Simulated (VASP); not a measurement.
# ZnCd2Te3 (P3m1) in VASP: further runs

The runs below take ZnCd2Te3 through single point, with PBEsol.

All numbers are computed with VASP 6.6.1; they aren't measurements. Logs are shortened: lines on timing, memory, paths and dates and some standing lists are left out, and cuts for length are marked.

**1. The cell of the first run**

Symmetry: P3m1, No. 156, trigonal system. Conventional cell: a = 4.589 Å, b = 4.589 Å, c = 10.847 Å, α = 90.00°, β = 90.00°, γ = 120.00°. Cd (site symmetry 3m) has 4 Te at 2.80 to 2.81 Å within 3.7 Å. Cd (site symmetry 3m) has 4 Te at 2.81 Å within 3.7 Å. Te (site symmetry 3m) has 4 Cd at 2.80 to 2.81 Å within 3.7 Å. Within 3.6 Å of Te (site symmetry 3m) lie 3 Zn at 2.75 Å and 1 Cd at 2.81 Å. Within 3.5 Å of Te (site symmetry 3m) lie 1 Zn at 2.63 Å and 3 Cd at 2.81 Å. Zn (site symmetry 3m) has 4 Te at 2.63 to 2.75 Å within 3.5 Å.

**2. Single point, PBEsol**

INCAR

```
SYSTEM = ZnCd2Te3
PREC = Accurate
ENCUT = 400
EDIFF = 1E-6
ISMEAR = -1
SIGMA = 0.05
LREAL = .FALSE.
LASPH = .TRUE.
NELM = 120
ALGO = Normal
ISIF = 2
LWAVE = .FALSE.
LCHARG = .TRUE.
GGA = PS
LELF = .TRUE.
LVHAR = .TRUE.
NBANDS = 36
GGA_COMPAT = .FALSE.
```

KPOINTS

```
Automatic mesh
0
G
  6 6 3
  0 0 0
```

POSCAR

```
ZnCd2Te3
1.0
    3.2446380000     -3.2446380000      0.0000000000
    0.0000000000      3.2446380000     -3.2446380000
    6.2626974013      6.2626974013      6.2626974013
Cd Te Zn
2 3 1
Direct
    0.0000000000      0.0000000000      0.0059830000
    0.3333330000      0.6666670000      0.3516100000
    0.0000000000      0.0000000000      0.2643010000
    0.3333330000      0.6666670000      0.6106050000
    0.6666670000      0.3333330000      0.9195550000
    0.6666670000      0.3333330000      0.6770690000
```

Potentials or basis: VASP PAW PBE potentials, release 64 (Cd, Te, Zn).

Run with:

```bash
cat potpaw_PBE.64/Cd/POTCAR potpaw_PBE.64/Te/POTCAR potpaw_PBE.64/Zn/POTCAR > POTCAR
mpirun -np 1 vasp_std > vasp.out
```

OUTCAR:

```text
SYSTEM = ZnCd2Te3
   PREC = Accurate
   ENCUT = 400
   EDIFF = 1E-6
   ISMEAR = -1
   LREAL = .FALSE.
   LASPH = .TRUE.
   NELM = 120
   ISIF = 2
   GGA = PS

 ion  position               nearest neighbor table
   1  0.000  0.000  0.006-   3 2.80   5 2.81   5 2.81   5 2.81
   2  0.333  0.667  0.352-   4 2.81   3 2.81   3 2.81   3 2.81
   3  0.000  0.000  0.264-   1 2.80   2 2.81   2 2.81   2 2.81
   4  0.333  0.667  0.611-   6 2.75   6 2.75   6 2.75   2 2.81
   5  0.667  0.333  0.920-   6 2.63   1 2.81   1 2.81   1 2.81
   6  0.667  0.333  0.677-   5 2.63   4 2.75   4 2.75   4 2.75

  LATTYP: Found a hexagonal cell.
 ALAT       =     4.5886110646
 C/A-ratio  =     2.3639637221

  Lattice vectors:

 A1 = (   3.2446380000,  -3.2446380000,   0.0000000000)
 A2 = (   0.0000000000,   3.2446380000,  -3.2446380000)
 A3 = (   6.2626974013,   6.2626974013,   6.2626974013)

Analysis of symmetry for initial positions (statically):
=====================================================================
 Subroutine PRICEL returns:
 Original cell was already a primitive cell.

 Routine SETGRP: Setting up the symmetry group for a
 hexagonal supercell.

 Subroutine GETGRP returns: Found  6 space group operations
 (whereof  6 operations were pure point group operations)
 out of a pool of 24 trial point group operations.

The static configuration has the point symmetry C_3v.

Analysis of symmetry for dynamics (positions and initial velocities):
=====================================================================
 Subroutine PRICEL returns:
 Original cell was already a primitive cell.

 Routine SETGRP: Setting up the symmetry group for a
 hexagonal supercell.

 Subroutine GETGRP returns: Found  6 space group operations
 (whereof  6 operations were pure point group operations)
 out of a pool of 24 trial point group operations.

The dynamic configuration has the point symmetry C_3v.

 Subroutine INISYM returns: Found  6 space group operations
 (whereof  6 operations are pure point group operations),
 and found     1 'primitive' translations

----------------------------------------------------------------------------------------

                                     Primitive cell

  volume of cell :     197.7949

  direct lattice vectors                    reciprocal lattice vectors
     3.244638000 -3.244638000  0.000000000     0.205467194 -0.102733597 -0.102733597
     0.000000000  3.244638000 -3.244638000     0.102733597  0.102733597 -0.205467194
     6.262697401  6.262697401  6.262697401     0.053225202  0.053225202  0.053225202

  length of vectors
     4.588611065  4.588611065 10.847310091     0.251644893  0.251644893  0.092188754

  position of ions in fractional coordinates (direct lattice)
     0.000000000  0.000000000  0.005983000
     0.333333000  0.666667000  0.351610000
     0.000000000  0.000000000  0.264301000
     0.333333000  0.666667000  0.610605000
     0.666667000  0.333333000  0.919555000
     0.666667000  0.333333000  0.677069000

  ion indices of the primitive-cell ions
   primitive index   ion index
                 1           1
                 2           2
                 3           3
                 4           4
                 5           5
                 6           6

----------------------------------------------------------------------------------------

 KPOINTS: Automatic mesh

Automatic generation of k-mesh.
 Grid dimensions read from file:
 generate k-points for:    6    6    3

 Generating k-lattice:

  Cartesian coordinates                     Fractional coordinates (reciprocal lattice)
     0.034244532 -0.017122266 -0.017122266     0.166666667  0.000000000  0.000000000
     0.017122266  0.017122266 -0.034244532     0.000000000  0.166666667  0.000000000
     0.017741734  0.017741734  0.017741734     0.000000000  0.000000000  0.333333333

  Length of vectors
     0.041940815  0.041940815  0.030729585

  Shift w.r.t. Gamma in fractional coordinates (k-lattice)
     0.000000000  0.000000000  0.000000000

 Subroutine IBZKPT returns following result:
 ===========================================

 Found     17 irreducible k-points:

 Following reciprocal coordinates:
            Coordinates               Weight
  0.000000  0.000000  0.000000      1.000000
  0.166667  0.000000  0.000000      6.000000
  0.333333  0.000000  0.000000      6.000000
  0.500000  0.000000  0.000000      3.000000
  0.166667  0.166667  0.000000      6.000000
  0.333333  0.166667  0.000000     12.000000
[... 9 lines left out ...]
 -0.166667  0.500000  0.333333     12.000000
  0.333333  0.333333  0.333333      4.000000
   k-points           NKPTS =     17   k-points in BZ     NKDIM =     17   number of bands    NBANDS=     36
   number of dos      NEDOS =    301   number of ions     NIONS =      6
   total plane-waves  NPLWV =  64800
   dimension x,y,z NGX =    30 NGY =   30 NGZ =   72
   dimension x,y,z NGXF=    60 NGYF=   60 NGZF=  144
   ions per type =               2   3   1
   NGX,Y,Z   is equivalent  to a cutoff of  10.87, 10.87, 11.03 a.u.
   NGXF,Y,Z  is equivalent  to a cutoff of  21.74, 21.74, 22.07 a.u.
 SYSTEM =  ZnCd2Te3
   PREC   = accura    normal or accurate (medium, high low for compatibility)
   ISTART =      0    job   : 0-new  1-cont  2-samecut
   ICHARG =      2    charge: 1-file 2-atom 10-const
   ISPIN  =      1    spin polarized calculation?
   LNONCOLLINEAR =      F non collinear calculations
   LSORBIT =      F    spin-orbit coupling
   LASPH  =      T    aspherical Exc in radial PAW
   ENCUT  =  400.0 eV  29.40 Ry    5.42 a.u.   7.48  7.48 17.69*2*pi/ulx,y,z
   NELM   =    120;   NELMIN=  2; NELMDL= -5     # of ELM steps
   EDIFF  = 0.1E-05   stopping-criterion for ELM
   LREAL  =      F    real-space projection
   EDIFFG = 0.1E-04   stopping-criterion for IOM
   NSW    =      0    number of steps for IOM
   IBRION =     -1    ionic relax: 0-MD 1-quasi-New 2-CG
   NFREE  =      0    steps in history (QN), initial steepest desc. (CG)
   ISIF   =      2    stress and relaxation
   ISYM   =      2    0-nonsym 1-usesym 2-fastsym
   POTIM  = 0.5000    time-step for ionic-motion
   TEBEG  =    0.0;   TEEND  =   0.0 temperature during run
   PSTRESS=    0.0 pullay stress
   NELECT =      54.0000    total number of electrons
   NUPDOWN=      -1.0000    fix difference up-down
   EMIN   =  10.00;   EMAX   =-10.00  energy-range for DOS
   EFERMI =   0.00;   METHOD = LEGACY
   ISMEAR =    -1;   SIGMA  =   0.05  broadening in eV -4-tet -1-fermi 0-gaus
   EFERMI_NEDOS =   21; number of points for ismear=-14 and -15
   IALGO  =     38    algorithm
   IMIX   =      4    mixing-type and parameters
     AMIX     =   0.40;   BMIX     =  1.00
     AMIX_MAG =   1.60;   BMIX_MAG =  1.00
  volume/ion in A,a.u.               =      32.97       222.46
  Fermi-wavevector in a.u.,A,eV,Ry     =   1.062024  2.006934 15.345945  1.127895
  Thomas-Fermi vector in A             =   2.197460
   LORBIT       =      0    0 simple, 1 ext, 2 COOP (PROOUT), +10 PAW based schemes
   GGA     = PS    functional components
   LHFCALC =     F    Hartree Fock is set to
   AEXX    =    0.0000 exact exchange contribution
   IVDW    =     0    specifies the selected vdW correction
   LEPSILON=     F    determine dielectric tensor
   LRPA    =     F    only Hartree local field effects (RPA)
 non-spin polarized calculation
  energy-cutoff  :      400.00
  volume of cell :      197.79
 maximum number of plane-waves:      3629
 NGX is ok and might be reduce to    30
   NGX = 15   NGY = 15   NGZ = 35

 number of electron      54.0000049 magnetization

 Free energy of the ion-electron system (eV)
  ---------------------------------------------------
  ext. energy  EPLUGINS =         0.00000000
  ---------------------------------------------------
  free energy    TOTEN  =       -16.73581155 eV

  energy without entropy =      -16.73576950  energy(sigma->0) =      -16.73579052

 E-fermi :   2.5893     XC(G=0):  -8.7811

 val. band max:        2.2585787575   @ k =   0.0000   0.0000   0.0000
 cond. band min:       2.8806100504   @ k =   0.0000   0.0000   0.0000
 fundamental gap:      0.6220312929
 Fermi energy:         2.5893099863

 k-point     1 :       0.0000    0.0000    0.0000
  band No.  band energies     occupation
      1      -9.0277      2.00000
      2      -8.6393      2.00000
      3      -8.5180      2.00000
      4      -5.9552      2.00000
      5      -5.9552      2.00000
      6      -5.9070      2.00000
[... 28 lines left out ...]
     35       7.1525      0.00000
     36       7.4628      0.00000

 k-point     2 :       0.1667    0.0000    0.0000
  band No.  band energies     occupation
      1      -8.9203      2.00000
      2      -8.5813      2.00000
      3      -8.4587      2.00000
      4      -5.9343      2.00000
      5      -5.9187      2.00000
      6      -5.8837      2.00000
[... 28 lines left out ...]
     35       7.2969      0.00000
     36       7.5851      0.00000

 k-point     3 :       0.3333    0.0000    0.0000
  band No.  band energies     occupation
      1      -8.6773      2.00000
      2      -8.4753      2.00000
      3      -8.3428      2.00000
      4      -5.8975      2.00000
      5      -5.8910      2.00000
      6      -5.8396      2.00000
[... 28 lines left out ...]
     35       8.0002      0.00000
     36       8.2172      0.00000
[... 469 lines left out ...]
 k-point    16 :      -0.1667    0.5000    0.3333
  band No.  band energies     occupation
      1      -8.5332      2.00000
      2      -8.4314      2.00000
      3      -8.2937      2.00000
      4      -5.8834      2.00000
      5      -5.8722      2.00000
      6      -5.8406      2.00000
[... 28 lines left out ...]
     35       7.9368      0.00000
     36       8.6443      0.00000

 k-point    17 :       0.3333    0.3333    0.3333
  band No.  band energies     occupation
      1      -8.4536      2.00000
      2      -8.4107      2.00000
      3      -8.2757      2.00000
      4      -5.8738      2.00000
      5      -5.8619      2.00000
      6      -5.8474      2.00000
[... 28 lines left out ...]
     35       8.0144      0.00000
     36       8.1766      0.00000

------------------------ aborting loop because EDIFF is reached ----------------------------------------

  FORCE on cell =-STRESS in cart. coord.  units (eV):
  Direction    XX          YY          ZZ          XY          YZ          ZX
  --------------------------------------------------------------------------------------
  -------------------------------------------------------------------------------------
  Total       -1.5353980     -1.5353980     -1.5353980      0.7123348      0.7123348      0.7123348
  in kB      -12.4370212    -12.4370212    -12.4370212      5.7700497      5.7700497      5.7700497
  external PRESSURE =     -12.4370212 kB  Pullay stress =       0.0000000 kB

 VOLUME and BASIS-vectors are now :
 -----------------------------------------------------------------------------
  energy-cutoff  :      400.00
  volume of cell :      197.79
      direct lattice vectors                 reciprocal lattice vectors
     3.244638000 -3.244638000  0.000000000     0.205467194 -0.102733597 -0.102733597
     0.000000000  3.244638000 -3.244638000     0.102733597  0.102733597 -0.205467194
     6.262697401  6.262697401  6.262697401     0.053225202  0.053225202  0.053225202

 POSITION                                       TOTAL-FORCE (eV/Angst)
 -----------------------------------------------------------------------------------
      0.03747      0.03747      0.03747        -0.002188     -0.002188     -0.002188
      3.28357      3.28358      0.03893        -0.003204     -0.003204     -0.003204
      1.65524      1.65524      1.65524         0.004662      0.004662      0.004662
      4.90558      4.90558      1.66094         0.008439      0.008439      0.008439
      7.92199      4.67735      4.67735        -0.002149     -0.002149     -0.002149
      6.40337      3.15873      3.15873        -0.005561     -0.005561     -0.005561
 -----------------------------------------------------------------------------------
    total drift:                                0.001392      0.000963      0.001391

  FREE ENERGIE OF THE ION-ELECTRON SYSTEM (eV)
  ---------------------------------------------------
  free  energy   TOTEN  =       -16.7358115491 eV

  energy  without entropy=      -16.7357694992  energy(sigma->0) =      -16.73579052
```

Wall time 1.8 min (1 thread of Intel Xeon (Emerald Rapids), shared host); peak memory 0.28 GiB.

Results:

```yaml
Free_energy: -16.7358 eV
Pressure: -1.2 GPa
Largest_force: 0.015 eV/Å
Band_gap_on_the_k_mesh: 0.62 eV
```

Forces in eV/Å, atoms in the order of the input:
```
Cd  -0.002 -0.002 -0.002
Cd  -0.003 -0.003 -0.003
Te   0.005  0.005  0.005
Te   0.008  0.008  0.008
Te  -0.002 -0.002 -0.002
Zn  -0.006 -0.006 -0.006
```

Stress tensor (GPa, compression positive):
```
-1.24  0.58  0.58
 0.58 -1.24  0.58
 0.58  0.58 -1.24
```

Levels at points of the mesh, in eV from the valence-band top:
```
           k point  band 24  band 25  band 26  band 27  band 28  band 29  band 30  band 31
(0.00, 0.00, 0.00)    -0.61    -0.04    -0.04     0.00     0.62     1.41     1.89     4.32
(0.50, 0.00, 0.00)    -1.72    -1.63    -1.20    -1.09     2.16     2.60     2.71     2.83
```

Caveat: semilocal functionals underestimate gaps, and a narrow one can read as zero; the PAW data sets were made with another functional, which shifts forces and pressure a little; spin-orbit coupling is left out, which moves the levels of the heavy elements. A k mesh can miss the band edges.

**3. Single point, PBEsol**

This run uses another cell than the first one, of 32.86 Å³/atom.

INCAR

```
PREC     = Accurate       # precision mode
ENCUT    = 400            # plane-wave cutoff, eV
EDIFF    = 1E-6           # SCF threshold, eV
ISMEAR   = -1             # smearing method
SIGMA    = 0.05           # smearing width, eV
LREAL    = F              # projectors in reciprocal space
LASPH    = T              # aspherical terms in the spheres
NELM     = 120            # most SCF steps
ALGO     = Normal         # electronic algorithm
ISIF     = 2              # what is computed and relaxed
LWAVE    = F              # write WAVECAR
LCHARG   = F              # write CHGCAR
GGA      = PS             # functional
NBANDS   = 36             # bands
GGA_COMPAT= F
```

KPOINTS

```
regular mesh
0
Gamma
  6 6 3
```

POSCAR

```
ZnCd2Te3
1.0
    3.2446380000     -3.2446380000      0.0000000000
    0.0000000000      3.2446380000     -3.2446380000
    6.2423240000      6.2423240000      6.2423240000
Cd Te Zn
2 3 1
Direct
    0.0000000000      0.0000000000      0.0000000000
    0.3333330000      0.6666670000      0.3465200000
    0.0000000000      0.0000000000      0.2598900000
    0.3333330000      0.6666670000      0.6064110000
    0.6666670000      0.3333330000      0.9232600000
    0.6666670000      0.3333330000      0.6930410000
```

Potentials or basis: VASP PAW PBE potentials, release 64 (Cd, Te, Zn).

Run with:

```bash
cat potpaw_PBE.64/Cd/POTCAR potpaw_PBE.64/Te/POTCAR potpaw_PBE.64/Zn/POTCAR > POTCAR
mpirun -np 1 vasp_std > vasp.out
```

It took 80 s on 1 thread of Intel Xeon (Emerald Rapids), shared host; peak memory 0.28 GiB.

It converged, with:

| Item | Value |
| --- | --- |
| Free energy | -16.6196 eV |
| Pressure | -0.7 GPa |
| Largest force | 1.230 eV/Å |
| Band gap on the k mesh | 0.69 eV |

Forces on the atoms (eV/Å):
```
Cd   0.170  0.170  0.170
Cd   0.054  0.054  0.054
Te  -0.013 -0.013 -0.013
Te   0.244  0.244  0.244
Te   0.255  0.255  0.255
Zn  -0.710 -0.710 -0.710
```

Stress tensor (GPa, compression positive):
```
-0.69  0.93  0.93
 0.93 -0.69  0.93
 0.93  0.93 -0.69
```

Levels at points of the mesh, in eV from the valence-band top:
| k point | band 23 | band 24 | band 25 | band 26 | band 27 | band 28 | band 29 | band 30 | band 31 | band 32 |
| --- | --- | --- | --- | --- | --- | --- | --- | --- | --- | --- |
| (0.00, 0.00, 0.00) | -0.60 | -0.60 | -0.03 | -0.03 | 0.00 | 0.69 | 1.46 | 1.82 | 4.32 | 4.32 |
| (0.50, 0.00, 0.00) | -1.93 | -1.75 | -1.60 | -1.22 | -1.01 | 2.29 | 2.58 | 2.68 | 2.78 | 4.64 |

Caveat: semilocal functionals underestimate gaps, and a narrow one can read as zero; the PAW data sets were made with another functional, which shifts forces and pressure a little; spin-orbit coupling is left out, which moves the levels of the heavy elements.
